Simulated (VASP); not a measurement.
Runs of VASP 6.6.1 on TaN. The structure is that of space group P-6m2 (No. 187), or close to it. The cells are those of the table. 

| task | cell | cutoff (eV) | gap on the mesh (eV) | pressure (GPa) | largest force (eV/Å) |
| --- | --- | --- | --- | --- | --- |
| electric field gradients | a = 2.938, b = 2.925, c = 2.883 Å, angles 89.8, 89.4, 119.6°, 2 atoms | 520 | none | -4.0 | 0.01 |
| electric field gradients | a = 2.938, b = 2.938, c = 2.854 Å, angles 90.0, 90.0, 120.0°, 2 atoms | 520 | none | -0.2 | - |
| single point | a = 2.938, b = 2.938, c = 2.797 Å, angles 90.0, 90.0, 120.0°, 2 atoms | 600 | none | 8.3 | - |
| electric field gradients | a = 2.938, b = 2.963, c = 2.883 Å, angles 90.4, 91.1, 120.9°, 2 atoms | 520 | none | -3.6 | 0.06 |
| electric field gradients | a = 2.938, b = 2.938, c = 2.825 Å, angles 90.0, 90.0, 120.0°, 2 atoms | 520 | none | 3.9 | - |
| electric field gradients | a = 2.938, b = 2.938, c = 2.969 Å, angles 90.0, 90.0, 120.0°, 2 atoms | 520 | none | (c) | - |
| electric field gradients | a = 2.996, b = 2.996, c = 2.940 Å, angles 90.0, 90.0, 120.0°, 2 atoms | 520 | none | -21.8 | - |
| electric field gradients | a = 2.938, b = 2.938, c = 2.912 Å, angles 90.0, 90.0, 120.0°, 2 atoms | 520 | none | (a) | - |
| single point | a = 2.997, b = 2.997, c = 2.883 Å, angles 90.0, 90.0, 120.0°, 2 atoms | 600 | none | (b) | - |

Alike in all rows: level PBEsol; potentials or basis VASP PAW PBE potentials, release 64 (Ta_pv, N); no spin polarisation; k mesh 12 × 12 × 10; smearing fermi-dirac 0.02 eV.

Question: Fill in the values left out.

Answer: (a) -7.7; (b) -16.2; (c) -14.2.

Caveats: the PAW data sets were made with another functional, which shifts forces and pressure a little; spin-orbit coupling is left out, which moves the levels of the heavy elements; the cell stands under tension (at least some runs); the stress differs along the axes, from -3 to 4 GPa (at least some runs); the stress differs along the axes, from 1 to 23 GPa (at least some runs); the stress differs along the axes, from -1 to 13 GPa (at least some runs); the stress differs along the axes, from -27 to -8 GPa (at least some runs).

A k mesh can miss the band edges, and the runs leave out spin-orbit coupling on Ta.

A gap of «none» marks levels without a gap at the run's occupations.

Cost: 8 timed runs behind this (inputs of 2 atoms) took 22 s to 2.4 min of wall time each (median 25 s), on one MPI rank of Intel Xeon (Emerald Rapids) or Intel Xeon 8481C. Launch command: `mpirun -np 1 vasp_std > vasp.out`. The hosts were shared, so the times are rough.
